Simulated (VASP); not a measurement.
# Cd4Ag2Hg (P1) in VASP: notebook, part 3 of 3

VASP 6.6.1.

## (4) Single point, PBE

Contents of INCAR:

```
ALGO     = Normal         # electronic algorithm
EDIFF    = 1E-6           # SCF threshold, eV
ENCUT    = 400            # plane-wave cutoff, eV
GGA      = PE             # functional
GGA_COMPAT= False        
ISIF     = 2              # what is computed and relaxed
ISMEAR   = 1              # smearing method
LASPH    = True           # aspherical terms in the spheres
LCHARG   = True           # write CHGCAR
LELF     = True           # ELF
LREAL    = False          # projectors in reciprocal space
LVHAR    = True         
LWAVE    = False          # write WAVECAR
NBANDS   = 50             # bands
NELM     = 120            # most SCF steps
PREC     = Accurate       # precision mode
SIGMA    = 0.15           # smearing width, eV
```

Contents of KPOINTS:

```
k-points
0
Gamma
  3 3 3
```

Contents of POSCAR:

```
Cd4Ag2Hg
1.0
    0.0000000000      5.5487330000     -0.0000002500
    5.5487330000      0.0000000000     -0.0000002500
    2.7743662500      2.7743662500     -5.5482942500
Hg Ag Cd
1 2 4
Direct
   -0.0025940432     -0.0033864764     -0.0015860728
    0.4996696756      0.4863958345      0.0023058895
    0.7474555783      0.2398059941      0.5005822741
    0.3808107551      0.4191440107      0.7297031516
    0.5905786105      0.0917699635      0.2763733790
    0.8845078338      0.8681084144      0.7434693216
    0.1469337295      0.6412813581      0.2490121722
```

Potentials or basis: VASP PAW PBE potentials, release 64 (Hg, Ag, Cd).

Command:

```bash
cat potpaw_PBE.64/Hg/POTCAR potpaw_PBE.64/Ag/POTCAR potpaw_PBE.64/Cd/POTCAR > POTCAR
mpirun -np 1 vasp_std > vasp.out
```

OUTCAR:

```text
EDIFF = 1E-6
   ENCUT = 400
   GGA = PE
   ISIF = 2
   ISMEAR = 1
   LASPH = True
   LREAL = False
   NELM = 120
   PREC = Accurate

 ion  position               nearest neighbor table
   1  0.997  0.997  0.998-   6 2.41   7 2.43   5 2.51   4 2.59
   2  0.500  0.486  0.002-   4 2.36   7 2.42   5 2.44   6 2.46
   3  0.747  0.240  0.501-   6 2.41   5 2.42   4 2.50   7 2.57
   4  0.381  0.419  0.730-   2 2.36   3 2.50   1 2.59   5 3.53   6 3.71   7 3.75
   5  0.591  0.092  0.276-   3 2.42   2 2.44   1 2.51   4 3.53   7 3.62   6 3.69
   6  0.885  0.868  0.743-   1 2.41   3 2.41   2 2.46   5 3.69   4 3.71
   7  0.147  0.641  0.249-   2 2.42   1 2.43   3 2.57   5 3.62   4 3.75

  LATTYP: Found a body centered tetragonal cell.
 ALAT       =     5.5487330000
 C/A-ratio  =     1.9998417657

  Lattice vectors:

 A1 = (  -2.7743662500,   2.7743667500,   5.5482940000)
 A2 = (   2.7743667500,  -2.7743662500,   5.5482940000)
 A3 = (   2.7743662500,   2.7743662500,  -5.5482942500)

Analysis of symmetry for initial positions (statically):
=====================================================================
 Subroutine PRICEL returns:
 Original cell was already a primitive cell.

 Routine SETGRP: Setting up the symmetry group for a
 body centered tetragonal supercell.

 Subroutine GETGRP returns: Found  1 space group operations
 (whereof  1 operations were pure point group operations)
 out of a pool of 16 trial point group operations.

The static configuration has the point symmetry C_1 .

Analysis of symmetry for dynamics (positions and initial velocities):
=====================================================================
 Subroutine PRICEL returns:
 Original cell was already a primitive cell.

 Routine SETGRP: Setting up the symmetry group for a
 body centered tetragonal supercell.

 Subroutine GETGRP returns: Found  1 space group operations
 (whereof  1 operations were pure point group operations)
 out of a pool of 16 trial point group operations.

The dynamic configuration has the point symmetry C_1 .

 Subroutine INISYM returns: Found  1 space group operations
 (whereof  1 operations are pure point group operations),
 and found     1 'primitive' translations

----------------------------------------------------------------------------------------

                                     Primitive cell

  volume of cell :     170.8233

  direct lattice vectors                    reciprocal lattice vectors
     0.000000000  5.548733000 -0.000000250     0.000000004  0.180221327  0.090117783
     5.548733000  0.000000000 -0.000000250     0.180221327  0.000000004  0.090117783
     2.774366250  2.774366250 -5.548294250    -0.000000008 -0.000000008 -0.180235582

  length of vectors
     5.548733000  5.548733000  6.795423847     0.201496753  0.201496753  0.180235582

  position of ions in fractional coordinates (direct lattice)
     0.997405957  0.996613524  0.998413927
     0.499669676  0.486395835  0.002305890
     0.747455578  0.239805994  0.500582274
     0.380810755  0.419144011  0.729703152
     0.590578611  0.091769963  0.276373379
     0.884507834  0.868108414  0.743469322
     0.146933729  0.641281358  0.249012172

[... 44 lines left out ...]
  0.333333 -0.333333 -0.333333      2.000000
 -0.333333 -0.333333  0.333333      2.000000
 -0.333333  0.333333 -0.333333      2.000000
 -0.333333  0.333333  0.000000      2.000000
  0.333333  0.333333  0.333333      2.000000
  0.000000  0.000000  0.333333      2.000000
 -0.333333  0.000000  0.333333      2.000000
 -0.000000  0.333333 -0.333333      2.000000
   k-points           NKPTS =     14   k-points in BZ     NKDIM =     14   number of bands    NBANDS=     50
   number of dos      NEDOS =    301   number of ions     NIONS =      7
   total plane-waves  NPLWV =  62208
   dimension x,y,z NGX =    36 NGY =   36 NGZ =   48
   dimension x,y,z NGXF=    72 NGYF=   72 NGZF=   96
   ions per type =               1   2   4
   NGX,Y,Z   is equivalent  to a cutoff of  10.79, 10.79, 11.74 a.u.
   NGXF,Y,Z  is equivalent  to a cutoff of  21.57, 21.57, 23.49 a.u.
 SYSTEM =  unknown system
   PREC   = accura    normal or accurate (medium, high low for compatibility)
   ISTART =      0    job   : 0-new  1-cont  2-samecut
   ICHARG =      2    charge: 1-file 2-atom 10-const
   ISPIN  =      1    spin polarized calculation?
   LNONCOLLINEAR =      F non collinear calculations
   LSORBIT =      F    spin-orbit coupling
   LASPH  =      T    aspherical Exc in radial PAW
   ENCUT  =  400.0 eV  29.40 Ry    5.42 a.u.   9.05  9.05 11.08*2*pi/ulx,y,z
   NELM   =    120;   NELMIN=  2; NELMDL= -5     # of ELM steps
   EDIFF  = 0.1E-05   stopping-criterion for ELM
   LREAL  =      F    real-space projection
   EDIFFG = 0.1E-04   stopping-criterion for IOM
   NSW    =      0    number of steps for IOM
   IBRION =     -1    ionic relax: 0-MD 1-quasi-New 2-CG
   NFREE  =      0    steps in history (QN), initial steepest desc. (CG)
   ISIF   =      2    stress and relaxation
   ISYM   =      2    0-nonsym 1-usesym 2-fastsym
   POTIM  = 0.5000    time-step for ionic-motion
   TEBEG  =    0.0;   TEEND  =   0.0 temperature during run
   PSTRESS=    0.0 pullay stress
   NELECT =      82.0000    total number of electrons
   NUPDOWN=      -1.0000    fix difference up-down
   EMIN   =  10.00;   EMAX   =-10.00  energy-range for DOS
   EFERMI =   0.00;   METHOD = LEGACY
   ISMEAR =     1;   SIGMA  =   0.15  broadening in eV -4-tet -1-fermi 0-gaus
   EFERMI_NEDOS =   21; number of points for ismear=-14 and -15
   IALGO  =     38    algorithm
   IMIX   =      4    mixing-type and parameters
     AMIX     =   0.40;   BMIX     =  1.00
     AMIX_MAG =   1.60;   BMIX_MAG =  1.00
  volume/ion in A,a.u.               =      24.40       164.68
  Fermi-wavevector in a.u.,A,eV,Ry     =   1.281830  2.422307 22.355569  1.643088
  Thomas-Fermi vector in A             =   2.414177
   LORBIT       =      0    0 simple, 1 ext, 2 COOP (PROOUT), +10 PAW based schemes
   GGA     = PE    functional components
   LHFCALC =     F    Hartree Fock is set to
   AEXX    =    0.0000 exact exchange contribution
   IVDW    =     0    specifies the selected vdW correction
   LEPSILON=     F    determine dielectric tensor
   LRPA    =     F    only Hartree local field effects (RPA)
 non-spin polarized calculation
 Methfessel and Paxton  Order N= 1 SIGMA  =   0.15
  energy-cutoff  :      400.00
  volume of cell :      170.82
 maximum number of plane-waves:      3111
   NGX = 19   NGY = 19   NGZ = 23

 number of electron      82.0000014 magnetization

 Free energy of the ion-electron system (eV)
  ---------------------------------------------------
  ext. energy  EPLUGINS =         0.00000000
  ---------------------------------------------------
  free energy    TOTEN  =        -1.83144503 eV

  energy without entropy =       -1.81925065  energy(sigma->0) =       -1.82738024

 E-fermi :   3.0640     XC(G=0): -10.1207

 val. band max:        3.0016118220   @ k =   0.0000  -0.3333  -0.3333
 cond. band min:       3.0798050211   @ k =  -0.3333   0.0000  -0.3333
 fundamental gap:      0.0781931991
 Fermi energy:         3.0639958197

 k-point     1 :       0.0000    0.0000    0.0000
  band No.  band energies     occupation
      1      -7.0177      2.00000
      2      -6.9210      2.00000
      3      -6.7527      2.00000
      4      -6.6086      2.00000
      5      -6.5758      2.00000
      6      -6.4709      2.00000
[... 731 lines left out ...]
     49       6.7493      0.00000
     50       8.6262      0.00000

------------------------ aborting loop because EDIFF is reached ----------------------------------------

  FORCE on cell =-STRESS in cart. coord.  units (eV):
  Direction    XX          YY          ZZ          XY          YZ          ZX
  --------------------------------------------------------------------------------------
  -------------------------------------------------------------------------------------
  Total       23.8171643     24.3846381     22.8585100     -0.4869432     -5.9479031     -2.1747948
  in kB      223.3847459    228.7071677    214.3933842     -4.5671127    -55.7862726    -20.3977260
  external PRESSURE =     222.1617659 kB  Pullay stress =       0.0000000 kB

 VOLUME and BASIS-vectors are now :
 -----------------------------------------------------------------------------
  energy-cutoff  :      400.00
  volume of cell :      170.82
      direct lattice vectors                 reciprocal lattice vectors
     0.000000000  5.548733000 -0.000000250     0.000000004  0.180221327  0.090117783
     5.548733000  0.000000000 -0.000000250     0.180221327  0.000000004  0.090117783
     2.774366250  2.774366250 -5.548294250    -0.000000008 -0.000000008 -0.180235582

 POSITION                                       TOTAL-FORCE (eV/Angst)
 -----------------------------------------------------------------------------------
      8.29991      8.30431     -5.53949         1.808308      0.494407      0.342820
      2.70528      2.77893     -0.01279         0.122752      0.953612     -0.624240
      2.71942      5.53623     -2.77738         1.250662      0.236680      0.471854
      4.35018      4.13748     -4.04861         0.690311     -2.203255      2.401830
      1.27597      4.04372     -1.53340        -1.672191     -2.005369     -1.781260
      6.87956      6.97055     -4.12499        -2.717881      0.759535      2.080084
      4.24915      1.50615     -1.38159         0.518039      1.764391     -2.891088
 -----------------------------------------------------------------------------------
    total drift:                               -0.000796      0.000621     -0.000009

  FREE ENERGIE OF THE ION-ELECTRON SYSTEM (eV)
  ---------------------------------------------------
  free  energy   TOTEN  =        -1.8314450293 eV

  energy  without entropy=       -1.8192506531  energy(sigma->0) =       -1.82738024
```

It took 90 s on 1 thread of Intel Xeon (Emerald Rapids), shared host; peak memory 0.27 GiB.

What came out:

```
Free energy            : -1.8314 eV
Pressure               : 22.2 GPa
Largest force          : 3.506 eV/Å
Band gap on the k mesh : zero (bands 41 and 42 overlap by 1.55 eV)
```

Forces in eV/Å, atoms in the order of the input:
```
Hg   1.808  0.494  0.343
Ag   0.123  0.954 -0.624
Ag   1.251  0.237  0.472
Cd   0.690 -2.203  2.402
Cd  -1.672 -2.005 -1.781
Cd  -2.718  0.760  2.080
Cd   0.518  1.764 -2.891
```

Stress tensor (GPa, compression positive):
```
22.34 -0.46 -2.04
-0.46 22.87 -5.58
-2.04 -5.58 21.44
```

Levels at points of the mesh, in eV from the Fermi level:
| k point | band 38 | band 39 | band 40 | band 41 | band 42 | band 43 | band 44 | band 45 |
| --- | --- | --- | --- | --- | --- | --- | --- | --- |
| (0.00, 0.00, 0.00) | -1.92 | -1.38 | -1.29 | -1.21 | 0.12 | 0.19 | 0.82 | 0.86 |

Caveat: the k points lie up to 0.42 Å⁻¹ apart, too coarse for converged energies and pressures of a metal; spin-orbit coupling is left out, which moves the levels of the heavy elements; forces of over 1 eV/Å act on the atoms, so gaps and moduli don't describe the material at rest.

## (5) Summary

| cell | gap on the mesh (eV) | pressure (GPa) | largest force (eV/Å) |
| --- | --- | --- | --- |
| as given, atomic positions A | none | 23.8 | 3.53 |
| as given, atomic positions B | none | 23.1 | 3.59 |
| as given, atomic positions C | none | 22.2 | 3.51 |

Alike in all rows: task single point; level PBE; potentials or basis VASP PAW PBE potentials, release 64 (Hg, Ag, Cd); no spin polarisation; k mesh 3 × 3 × 3; cutoff (eV) 400; smearing methfessel-paxton 0.15 eV.

Caveats: all runs use coarse meshes; spin-orbit coupling is left out, which moves the levels of the heavy elements; forces of over 1 eV/Å act on the atoms, so gaps and moduli don't describe the material at rest.

Absolute energies hang on the potentials; compare differences alone.

The gap in the log of VASP goes by the Fermi energy; the results here count the filled bands.